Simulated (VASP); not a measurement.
Wanted: the native input for a VASP 6.6.1 run.

```yaml
Task: single point
Functional: r2SCAN
Potentials_or_basis: VASP PAW PBE potentials, release 64 (C, Ca_sv)
Cutoff: 520 eV
k_mesh: 8 × 8 × 8
Occupations: gaussian, width 0.01 eV
Spin: no spin polarisation
Dipole_correction: no
Further_INCAR_settings: ALGO = Normal; EDIFF = 1e-06; NBANDS = 19
```

Crystal: Ca2C.

```
C Ca
1.0
     0.00000    3.17551    3.12362
     3.17551    0.00000    3.12362
     3.17551    3.17551    0.00000
C Ca
1 2
Direct
  0.00000 0.00000 0.00000
  0.25000 0.25000 0.25000
  0.75000 0.75000 0.75000
```

This cell differs from its parent crystal: epitaxial xy strain +1.5%.

One way to write it, as run:

POSCAR

```
Ca2C
1.0
    0.0000000000      3.1755091025      3.1236217027
    3.1755091025      0.0000000000      3.1236217027
    3.1755091025      3.1755091025      0.0000000000
C Ca
1 2
Direct
    0.0000000000      0.0000000000      0.0000000000
    0.2500000000      0.2500000000      0.2500000000
    0.7500000000      0.7500000000      0.7500000000
```

INCAR.step1

```
SYSTEM = Ca2C
PREC = Accurate ; ENCUT = 520
ISMEAR = 0 ; SIGMA = 0.01
LREAL = .False. ; LASPH = .True.
NELM = 100 ; NBANDS = 19
GGA = PE ; ALGO = Normal
EDIFF = 1E-4 ; LWAVE = .True.
LCHARG = .False.
```

INCAR.step2

```
SYSTEM = Ca2C
PREC = Accurate ; ENCUT = 520
EDIFF = 1E-6 ; ISMEAR = 0
SIGMA = 0.01 ; LREAL = .False.
LASPH = .True. ; NELM = 100
ALGO = Normal ; ISIF = 2
LWAVE = .False. ; LCHARG = .False.
METAGGA = R2SCAN ; LMIXTAU = .True.
NBANDS = 19 ; ISTART = 1
```

KPOINTS

```
Automatic mesh
0
Gamma
  8 8 8
  0 0 0
```

Potentials or basis: VASP PAW PBE potentials, release 64 (C, Ca_sv).

Command:

```console
$ cat potpaw_PBE.64/C/POTCAR potpaw_PBE.64/Ca_sv/POTCAR > POTCAR
$ cp INCAR.step1 INCAR
$ mpirun -np 1 vasp_std > vasp.out
$ cp INCAR.step2 INCAR
$ mpirun -np 1 vasp_std > vasp.out
```

Results of the run:

```yaml
Pressure: -1.2 GPa
Band_gap_on_the_k_mesh: 0.38 eV
```

Caveat: the cell differs from its parent crystal (epitaxial xy strain +1.5%); the structure was generated, so it needn't be the stable form of Ca2C; semilocal functionals underestimate gaps, and a narrow one can read as zero; the PAW data sets were made with another functional, which shifts forces and pressure a little.

It took 14 min on 1 thread of AMD EPYC 7R43 64-Core Processor (Zen 3), on a shared host, peak memory 0.22 GiB.
